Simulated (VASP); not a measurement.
Input of a VASP 6.6.1 run:

The input INCAR:

```
SYSTEM = AcSb
  PREC = Accurate
  ENCUT = 520
  EDIFF = 1E-7
  ISMEAR = 0
  SIGMA = 0.05
  LREAL = .FALSE.
  LASPH = .TRUE.
  NELM = 100
  ALGO = Normal
  ISIF = 2
  LWAVE = .FALSE.
  LCHARG = .FALSE.
  GGA = PE
  NBANDS = 15
```

File KPOINTS:

```
regular mesh
0
G
  8 8 8
  0 0 0
```

File POSCAR:

```
AcSb
1.0
    4.6441736809     -0.0000000001      0.0000000000
   -2.3220868404      4.0219723873      0.0000000000
    0.0000000000      0.0000000000      4.2522664022
Ac Sb
1 1
Direct
    0.0000000000      0.0000000000      0.0000000000
    0.6666666667      0.3333333333      0.5000000000
```

Potentials or basis: VASP PAW PBE potentials, release 64 (Ac, Sb).

Launch:

```bash
$ cat potpaw_PBE.64/Ac/POTCAR potpaw_PBE.64/Sb/POTCAR > POTCAR
$ mpirun -np 1 vasp_std > vasp.out
```

**Question.** Predict the band gap on the k mesh.

**Answer.** 0.05 eV (least direct gap 0.21 eV).

**Question.** Predict the pressure.

**Answer.** 0.0 GPa.

Stress tensor (GPa, compression positive):
```
-0.06  0.00  0.00
 0.00 -0.06  0.00
 0.00  0.00  0.05
```

Caveat: spin-orbit coupling is left out, which moves the levels of the heavy elements. A k mesh can miss the band edges.

Time and hardware: the PBE single point behind this (2 atoms in its input) took 32 s of wall time on one MPI rank of AMD EPYC 9R45 (Zen 5). The host was shared with other jobs, which can slow a run.
